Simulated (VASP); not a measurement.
# MoS2 in VASP: single point with PBEsol+D4

Aim: the single point of MoS2 with PBEsol+D4.

Program: VASP 6.6.1. These are calculated values, not measurements. Logs are shortened: lines on timing, memory, paths and dates and some standing lists are left out, and cuts for length are marked.

### Step 1. The cell of the first run

The cell holds a sheet with vacuum, 3 atoms: a = 3.125 Å, b = 3.125 Å, c = 30.040 Å, α = 90.00°, β = 90.00°, γ = 120.00°.

### Step 2. Single point, PBEsol+D4

Contents of INCAR:

```
PREC = Accurate ; ENCUT = 400
EDIFF = 1E-6 ; ISMEAR = 0
SIGMA = 0.03 ; LREAL = F
LASPH = T ; NELM = 120
ALGO = Normal ; ISIF = 2
LWAVE = F ; LCHARG = T
LDIPOL = T ; IDIPOL = 3
DIPOL = 0.5 0.5 0.285 ; GGA = PS
IVDW = 13 ; LELF = T
LVHAR = T ; LVACPOTAV = T
NBANDS = 20 ; GGA_COMPAT = F
NELMDL = -8
```

Contents of KPOINTS:

```
regular mesh
0
Gamma
  12 12 1
```

Contents of POSCAR:

```
MoS2
1.0
    3.1251708218      0.0000000000      0.0000000000
   -1.5625854109      2.7064773228      0.0000000000
    0.0000000000      0.0000000000     30.0399999981
S Mo
2 1
Direct
    0.6666666667      0.3333333333      0.2329752633
    0.6666666667      0.3333333333      0.3369315276
    0.3333333333      0.6666666667      0.2849533955
```

Potentials or basis: VASP PAW PBE potentials, release 64 (S, Mo_sv).

The run is started by

```bash
$ cat potpaw_PBE.64/S/POTCAR potpaw_PBE.64/Mo_sv/POTCAR > POTCAR
$ mpirun -np 1 vasp_std > vasp.out
```

OUTCAR:

```text
PREC = Accurate
   ENCUT = 400
   EDIFF = 1E-6
   ISMEAR = 0
   LREAL = F
   LASPH = T
   NELM = 120
   ISIF = 2
   GGA = PS
   IVDW = 13
   NELMDL = -8

 ion  position               nearest neighbor table
   1  0.667  0.333  0.233-   3 2.39   3 2.39   3 2.39
   2  0.667  0.333  0.337-   3 2.39   3 2.39   3 2.39
   3  0.333  0.667  0.285-   2 2.39   2 2.39   2 2.39   1 2.39   1 2.39   1 2.39

  LATTYP: Found a hexagonal cell.
 ALAT       =     3.1251708218
 C/A-ratio  =     9.6122745639

  Lattice vectors:

 A1 = (   3.1251708218,   0.0000000000,   0.0000000000)
 A2 = (  -1.5625854109,   2.7064773228,   0.0000000000)
 A3 = (   0.0000000000,   0.0000000000,  30.0399999981)

Analysis of symmetry for initial positions (statically):
=====================================================================
 Subroutine PRICEL returns:
 Original cell was already a primitive cell.

 Routine SETGRP: Setting up the symmetry group for a
 hexagonal supercell.

 Subroutine GETGRP returns: Found 12 space group operations
 (whereof  6 operations were pure point group operations)
 out of a pool of 24 trial point group operations.

The static configuration has the point symmetry C_3v.
 The point group associated with its full space group is D_3h.

Analysis of symmetry for dynamics (positions and initial velocities):
=====================================================================
 Subroutine PRICEL returns:
 Original cell was already a primitive cell.

 Routine SETGRP: Setting up the symmetry group for a
 hexagonal supercell.

 Subroutine GETGRP returns: Found 12 space group operations
 (whereof  6 operations were pure point group operations)
 out of a pool of 24 trial point group operations.

The dynamic configuration has the point symmetry C_3v.
 The point group associated with its full space group is D_3h.

 Subroutine INISYM returns: Found 12 space group operations
 (whereof  6 operations are pure point group operations),
 and found     1 'primitive' translations

----------------------------------------------------------------------------------------

                                     Primitive cell

  volume of cell :     254.0844

  direct lattice vectors                    reciprocal lattice vectors
     3.125170822  0.000000000  0.000000000     0.319982509  0.184741988  0.000000000
    -1.562585411  2.706477323  0.000000000     0.000000000  0.369483975  0.000000000
     0.000000000  0.000000000 30.039999998     0.000000000  0.000000000  0.033288948

  length of vectors
     3.125170822  3.125170822 30.039999998     0.369483975  0.369483975  0.033288948

  position of ions in fractional coordinates (direct lattice)
     0.666666667  0.333333333  0.232975263
     0.666666667  0.333333333  0.336931528
     0.333333333  0.666666667  0.284953395

  ion indices of the primitive-cell ions
   primitive index   ion index
                 1           1
                 2           2
                 3           3

----------------------------------------------------------------------------------------

 KPOINTS: regular mesh

Automatic generation of k-mesh.
 Grid dimensions read from file:
 generate k-points for:   12   12    1

 Generating k-lattice:

  Cartesian coordinates                     Fractional coordinates (reciprocal lattice)
     0.026665209  0.015395166  0.000000000     0.083333333  0.000000000  0.000000000
     0.000000000  0.030790331  0.000000000     0.000000000  0.083333333  0.000000000
     0.000000000  0.000000000  0.033288948     0.000000000  0.000000000  1.000000000

  Length of vectors
     0.030790331  0.030790331  0.033288948

  Shift w.r.t. Gamma in fractional coordinates (k-lattice)
     0.000000000  0.000000000  0.000000000

 Subroutine IBZKPT returns following result:
 ===========================================

 Found     19 irreducible k-points:

 Following reciprocal coordinates:
            Coordinates               Weight
  0.000000  0.000000  0.000000      1.000000
  0.083333 -0.000000  0.000000      6.000000
  0.166667 -0.000000  0.000000      6.000000
  0.250000  0.000000  0.000000      6.000000
  0.333333 -0.000000  0.000000      6.000000
  0.416667  0.000000  0.000000      6.000000
[... 11 lines left out ...]
  0.333333  0.250000  0.000000     12.000000
  0.333333  0.333333  0.000000      2.000000
   k-points           NKPTS =     19   k-points in BZ     NKDIM =     19   number of bands    NBANDS=     20
   number of dos      NEDOS =    301   number of ions     NIONS =      3
   total plane-waves  NPLWV =  78400
   dimension x,y,z NGX =    20 NGY =   20 NGZ =  196
   dimension x,y,z NGXF=    40 NGYF=   40 NGZF=  392
   ions per type =               2   1
   NGX,Y,Z   is equivalent  to a cutoff of  10.64, 10.64, 10.85 a.u.
   NGXF,Y,Z  is equivalent  to a cutoff of  21.28, 21.28, 21.69 a.u.
 SYSTEM =  unknown system
   PREC   = accura    normal or accurate (medium, high low for compatibility)
   ISTART =      0    job   : 0-new  1-cont  2-samecut
   ICHARG =      2    charge: 1-file 2-atom 10-const
   ISPIN  =      1    spin polarized calculation?
   LNONCOLLINEAR =      F non collinear calculations
   LSORBIT =      F    spin-orbit coupling
   LASPH  =      T    aspherical Exc in radial PAW
   ENCUT  =  400.0 eV  29.40 Ry    5.42 a.u.   5.10  5.10 48.99*2*pi/ulx,y,z
   NELM   =    120;   NELMIN=  2; NELMDL= -8     # of ELM steps
   EDIFF  = 0.1E-05   stopping-criterion for ELM
   LREAL  =      F    real-space projection
   EDIFFG = 0.1E-04   stopping-criterion for IOM
   NSW    =      0    number of steps for IOM
   IBRION =     -1    ionic relax: 0-MD 1-quasi-New 2-CG
   NFREE  =      0    steps in history (QN), initial steepest desc. (CG)
   ISIF   =      2    stress and relaxation
   ISYM   =      2    0-nonsym 1-usesym 2-fastsym
   POTIM  = 0.5000    time-step for ionic-motion
   TEBEG  =    0.0;   TEEND  =   0.0 temperature during run
   PSTRESS=    0.0 pullay stress
   NELECT =      26.0000    total number of electrons
   NUPDOWN=      -1.0000    fix difference up-down
   EMIN   =  10.00;   EMAX   =-10.00  energy-range for DOS
   EFERMI =   0.00;   METHOD = LEGACY
   ISMEAR =     0;   SIGMA  =   0.03  broadening in eV -4-tet -1-fermi 0-gaus
   EFERMI_NEDOS =   21; number of points for ismear=-14 and -15
   IALGO  =     38    algorithm
   IMIX   =      4    mixing-type and parameters
     AMIX     =   0.40;   BMIX     =  1.00
     AMIX_MAG =   1.60;   BMIX_MAG =  1.00
  volume/ion in A,a.u.               =      84.69       571.55
  Fermi-wavevector in a.u.,A,eV,Ry     =   0.765726  1.447012  7.977585  0.586336
  Thomas-Fermi vector in A             =   1.865909
   LORBIT       =      0    0 simple, 1 ext, 2 COOP (PROOUT), +10 PAW based schemes
   GGA     = PS    functional components
   LHFCALC =     F    Hartree Fock is set to
   AEXX    =    0.0000 exact exchange contribution
   IVDW    =    13    specifies the selected vdW correction
   LEPSILON=     F    determine dielectric tensor
   LRPA    =     F    only Hartree local field effects (RPA)
 non-spin polarized calculation
 Gauss-broadening in eV      SIGMA  =   0.03
  energy-cutoff  :      400.00
  volume of cell :      254.08
 maximum number of plane-waves:      4651
   NGX = 11   NGY = 11   NGZ = 97

 dipolmoment           0.000000      0.000000     -0.000006 electrons x Angstroem

 number of electron      26.0000004 magnetization

 dipolmoment           0.000000      0.000000      0.000004 electrons x Angstroem

 Free energy of the ion-electron system (eV)
  ---------------------------------------------------
  ext. energy  EPLUGINS =         0.00000000
  ---------------------------------------------------
  free energy    TOTEN  =       -23.42034839 eV

  energy without entropy =      -23.42034839  energy(sigma->0) =      -23.42034839

 E-fermi :  -2.9198     XC(G=0):  -2.6143

 val. band max:       -3.2513909130   @ k =   0.3333   0.3333   0.0000
 cond. band min:      -1.3835507934   @ k =   0.3333   0.3333   0.0000
 fundamental gap:      1.8678401196
 Fermi energy:        -2.9198076210

 k-point     1 :       0.0000    0.0000    0.0000
  band No.  band energies     occupation
      1     -63.9343      2.00000
      2     -38.1618      2.00000
      3     -37.8768      2.00000
      4     -37.8768      2.00000
      5     -17.5289      2.00000
      6     -16.1675      2.00000
[... 12 lines left out ...]
     19       2.3675      0.00000
     20       2.7301      0.00000

 k-point     2 :       0.0833   -0.0000    0.0000
  band No.  band energies     occupation
      1     -63.9311      2.00000
      2     -38.1555      2.00000
      3     -37.9081      2.00000
      4     -37.8838      2.00000
      5     -17.4167      2.00000
      6     -16.1213      2.00000
[... 12 lines left out ...]
     19       2.5089      0.00000
     20       2.8807      0.00000

 k-point     3 :       0.1667   -0.0000    0.0000
  band No.  band energies     occupation
      1     -63.9222      2.00000
      2     -38.1385      2.00000
      3     -37.9933      2.00000
      4     -37.9031      2.00000
      5     -17.0973      2.00000
      6     -15.9898      2.00000
[... 12 lines left out ...]
     19       2.9227      0.00000
     20       3.3085      0.00000

 k-point     4 :       0.2500    0.0000    0.0000
  band No.  band energies     occupation
      1     -63.9101      2.00000
      2     -38.1151      2.00000
      3     -38.1081      2.00000
      4     -37.9294      2.00000
      5     -16.6223      2.00000
      6     -15.7957      2.00000
[... 12 lines left out ...]
     19       3.5697      0.00000
     20       4.0057      0.00000

 k-point     5 :       0.3333   -0.0000    0.0000
  band No.  band energies     occupation
      1     -63.8979      2.00000
      2     -38.2208      2.00000
      3     -38.0917      2.00000
      4     -37.9556      2.00000
      5     -16.0841      2.00000
      6     -15.5812      2.00000
[... 12 lines left out ...]
     19       4.2610      0.00000
     20       4.7516      0.00000

 k-point     6 :       0.4167    0.0000    0.0000
  band No.  band energies     occupation
      1     -63.8890      2.00000
      2     -38.3020      2.00000
      3     -38.0745      2.00000
      4     -37.9746      2.00000
      5     -15.6297      2.00000
      6     -15.4075      2.00000
[... 12 lines left out ...]
     19       4.5179      0.00000
     20       4.8044      0.00000

 k-point     7 :       0.5000    0.0000    0.0000
  band No.  band energies     occupation
      1     -63.8857      2.00000
      2     -38.3315      2.00000
      3     -38.0682      2.00000
      4     -37.9815      2.00000
      5     -15.4450      2.00000
      6     -15.3396      2.00000
[... 12 lines left out ...]
     19       4.6358      0.00000
     20       5.1152      0.00000
[... 162 lines left out ...]
 k-point    15 :       0.3333    0.1667    0.0000
  band No.  band energies     occupation
      1     -63.8858      2.00000
      2     -38.2749      2.00000
      3     -38.0682      2.00000
      4     -38.0410      2.00000
      5     -15.4700      2.00000
      6     -15.3189      2.00000
[... 12 lines left out ...]
     19       5.4761      0.00000
     20       5.5000      0.00000

 k-point    16 :       0.4167    0.1667    0.0000
  band No.  band energies     occupation
      1     -63.8829      2.00000
      2     -38.2946      2.00000
      3     -38.0628      2.00000
      4     -38.0534      2.00000
      5     -15.3081      2.00000
      6     -15.2533      2.00000
[... 12 lines left out ...]
     19       6.0126      0.00000
     20       6.0257      0.00000

 k-point    17 :       0.2500    0.2500    0.0000
  band No.  band energies     occupation
      1     -63.8858      2.00000
      2     -38.2481      2.00000
      3     -38.0689      2.00000
      4     -38.0683      2.00000
      5     -15.4782      2.00000
      6     -15.3119      2.00000
[... 12 lines left out ...]
     19       5.2316      0.00000
     20       5.5146      0.00000

 k-point    18 :       0.3333    0.2500    0.0000
  band No.  band energies     occupation
      1     -63.8813      2.00000
      2     -38.2536      2.00000
      3     -38.1143      2.00000
      4     -38.0597      2.00000
      5     -15.2291      2.00000
      6     -15.2001      2.00000
[... 12 lines left out ...]
     19       5.0638      0.00000
     20       6.1381      0.00000

 k-point    19 :       0.3333    0.3333    0.0000
  band No.  band energies     occupation
      1     -63.8797      2.00000
      2     -38.2193      2.00000
      3     -38.1677      2.00000
      4     -38.0566      2.00000
      5     -15.1526      2.00000
      6     -15.1391      2.00000
[... 12 lines left out ...]
     19       4.3748      0.00000
     20       6.4298      0.00000

------------------------ aborting loop because EDIFF is reached ----------------------------------------

  DFT-D4 for vdW energy calculation

  Edisp (eV):   -0.51427

  FORCE on cell =-STRESS in cart. coord.  units (eV):
  Direction    XX          YY          ZZ          XY          YZ          ZX
  --------------------------------------------------------------------------------------
  -------------------------------------------------------------------------------------
  Total      -0.09172    -0.09172    -0.11122     0.00000     0.00000     0.00000
  in kB      -0.57836    -0.57836    -0.70134     0.00000     0.00000     0.00000
  external pressure =       -0.62 kB  Pullay stress =        0.00 kB

 VOLUME and BASIS-vectors are now :
 -----------------------------------------------------------------------------
  energy-cutoff  :      400.00
  volume of cell :      254.08
      direct lattice vectors                 reciprocal lattice vectors
     3.125170822  0.000000000  0.000000000     0.319982509  0.184741988  0.000000000
    -1.562585411  2.706477323  0.000000000     0.000000000  0.369483975  0.000000000
     0.000000000  0.000000000 30.039999998     0.000000000  0.000000000  0.033288948

 POSITION                                       TOTAL-FORCE (eV/Angst)
 -----------------------------------------------------------------------------------
      1.56259      0.90216      6.99858        -0.000000      0.000000      0.002064
      1.56259      0.90216     10.12142        -0.000000      0.000000     -0.002064
     -0.00000      1.80432      8.56000         0.000000      0.000000      0.000000
 -----------------------------------------------------------------------------------
    total drift:                                0.000001     -0.000000      0.000062

  FREE ENERGIE OF THE ION-ELECTRON SYSTEM (eV)
  ---------------------------------------------------
  free  energy   TOTEN  =       -23.9346206007 eV

  energy  without entropy=      -23.9346206007  energy(sigma->0) =      -23.93462060

 vacuum level on the upper side and lower side of the slab         2.669         2.669
```

It took 2.6 min on 1 thread of Intel Xeon 8481C, shared host; peak memory 0.29 GiB.

Results:

* Free energy: -23.9346 eV
* Band gap on the k mesh: 1.87 eV
* Dispersion energy per atom: -0.171 eV

Forces on the atoms (eV/Å):
```
S    0.000  0.000  0.002
S    0.000  0.000 -0.002
Mo   0.000  0.000  0.000
```

Levels at points of the mesh, in eV from the valence-band top:
```csv
k point,band 10,band 11,band 12,band 13,band 14,band 15,band 16,band 17
"(0.00, 0.00, 0.00)",-1.91,-1.43,-1.43,-0.14,2.94,2.94,3.20,3.20
"(0.50, 0.00, 0.00)",-3.20,-1.98,-0.85,-0.67,2.47,2.96,3.98,4.52
```

Caveat: the PAW data sets were made with another functional, which shifts forces and pressure a little.
